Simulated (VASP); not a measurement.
Wanted: the native input for a VASP 6.6.1 run.

```
Task                   : single point
Functional             : PBE
Potentials or basis    : VASP PAW PBE potentials, release 64 (Yb, H)
Cutoff                 : 520 eV
k mesh                 : 10 × 10 × 10
Occupations            : gaussian, width 0.05 eV
Spin                   : no spin polarisation
Dipole correction      : no
Further INCAR settings : ALGO = Normal; EDIFF = 1e-06; NBANDS = 22
```

The structure of YbH3 lies in POSCAR:

```
YbH3
1.0
    0.0038750415      2.5070275315      2.5333225043
    2.5810060154     -0.0113765044      2.5485740502
    2.5706131616      2.5118862235     -0.0009836506
Yb H
1 3
Direct
   -0.0508323326      0.0222892802     -0.0071032439
    0.5192285918      0.4520276423      0.5067995020
    0.2962255349      0.2423383935      0.2557328858
    0.7353782059      0.7833446840      0.7445708561
```

This cell differs from its parent crystal: atoms moved at random and the cell strained at random.

One way to write it, as run:

INCAR

```
PREC = Accurate
ENCUT = 520
EDIFF = 1E-6
ISMEAR = 0
SIGMA = 0.05
LREAL = False
LASPH = True
NELM = 100
ALGO = Normal
ISIF = 2
LWAVE = False
LCHARG = False
GGA = PE
NBANDS = 22
```

KPOINTS

```
Automatic mesh
0
Gamma
  10 10 10
```

Potentials or basis: VASP PAW PBE potentials, release 64 (Yb, H).

The run is started by

```bash
$ cat potpaw_PBE.64/Yb/POTCAR potpaw_PBE.64/H/POTCAR > POTCAR
$ mpirun -np 1 vasp_std > vasp.out
```

It gave:

```
Pressure               : 2.2 GPa
Largest force          : 1.886 eV/Å
Band gap on the k mesh : zero (an odd number of electrons rules out a gap without spin polarisation)
```

Caveat: the cell differs from its parent crystal (atoms moved at random and the cell strained at random); spin-orbit coupling is left out, which moves the levels of the heavy elements; an odd number of electrons without spin polarisation forces a metal; a magnetic or distorted state may lie lower.

Wall time 7.7 min on 1 thread of Intel(R) Xeon(R) 6975P-C (Granite Rapids) (shared host), peak memory 0.49 GiB.
